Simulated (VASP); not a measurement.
Write the native input for VASP 6.6.1 that does the following.

```
Task                   : single point
Functional             : LDA
Potentials or basis    : VASP PAW LDA potentials, release 64 (Al, O)
Cutoff                 : 520 eV
k mesh                 : 3 × 3 × 3
Occupations            : fermi-dirac, width 0.17 eV
Spin                   : no spin polarisation
Dipole correction      : no
Further INCAR settings : LREAL = Auto; ALGO = Normal; EDIFF = 1e-07; NBANDS = 64
```

The structure of Al2O3 lies in POSCAR:

```
Al2O3
1.0
   -2.4091640000     -1.3909320000      8.7630980000
    2.4091640000     -1.3909320000      8.7630980000
    0.0000000000      2.7818630000      8.7630980000
Al O
8 12
Direct
    0.1411165133      0.1165851821      0.2454993415
    0.1148582278     -0.0706002964      0.1530124859
    0.3446931569      0.2090859504      0.4217206531
    0.4507932538      0.3814746022      0.4880642913
    0.6897516084      0.5027157736      0.8154754711
    0.5461642463      0.5068975131      0.6495781061
    0.8472319178      0.8027351546      0.8366307039
    0.9160324093      0.8471288395      1.0340686806
    0.3290830851      0.8167626287      0.7287538856
    0.5724534898      0.2143624673      1.0719102605
    0.9447715682      0.4974794785      0.4241665147
    0.2018303017      0.4522906274      0.9380899534
    0.8476001345      0.1568626006      0.6126251943
    0.5770497421      0.7888244490      0.2419019630
    0.8139204365      0.3762582433      0.2008932904
    0.1407000758      0.7653565956      0.4681262945
    0.4683163815      0.0518648656      0.8713357712
    0.7782575026     -0.0612868373      0.3478810572
    0.4356404137      0.5557650710      0.1180423384
    0.1178569715      0.2657921058      0.7481424421
```

One way to write it, as run:

INCAR

```
SYSTEM = Al2O3
ALGO     = Normal         ! electronic algorithm
EDIFF    = 1E-7           ! SCF threshold, eV
ENCUT    = 520            ! plane-wave cutoff, eV
ISIF     = 2              ! what is computed and relaxed
ISMEAR   = -1             ! smearing method
LASPH    = .True.         ! aspherical terms in the spheres
LCHARG   = .False.        ! write CHGCAR
LREAL    = Auto         
LWAVE    = .False.        ! write WAVECAR
NBANDS   = 64             ! bands
NELM     = 100            ! most SCF steps
PREC     = Accurate       ! precision mode
SIGMA    = 0.17           ! smearing width, eV
```

KPOINTS

```
k-points
0
Gamma
  3 3 3
  0 0 0
```

Potentials or basis: VASP PAW LDA potentials, release 64 (Al, O).

The run is started by

```console
$ cat potpaw_LDA.64/Al/POTCAR potpaw_LDA.64/O/POTCAR > POTCAR
$ mpirun -np 1 vasp_std > vasp.out
```

Results of the run:

```yaml
Pressure: 1.9 GPa
Largest_force: 6.319 eV/Å
Band_gap_on_the_k_mesh: 3.84 eV
```

Caveat: the k points lie up to 0.51 Å⁻¹ apart; forces of over 1 eV/Å act on the atoms, so gaps and moduli don't describe the material at rest.

Wall time 17 min on 1 thread of Intel(R) Xeon(R) Platinum 8488C (Sapphire Rapids), with other jobs on the host, peak memory 0.54 GiB.
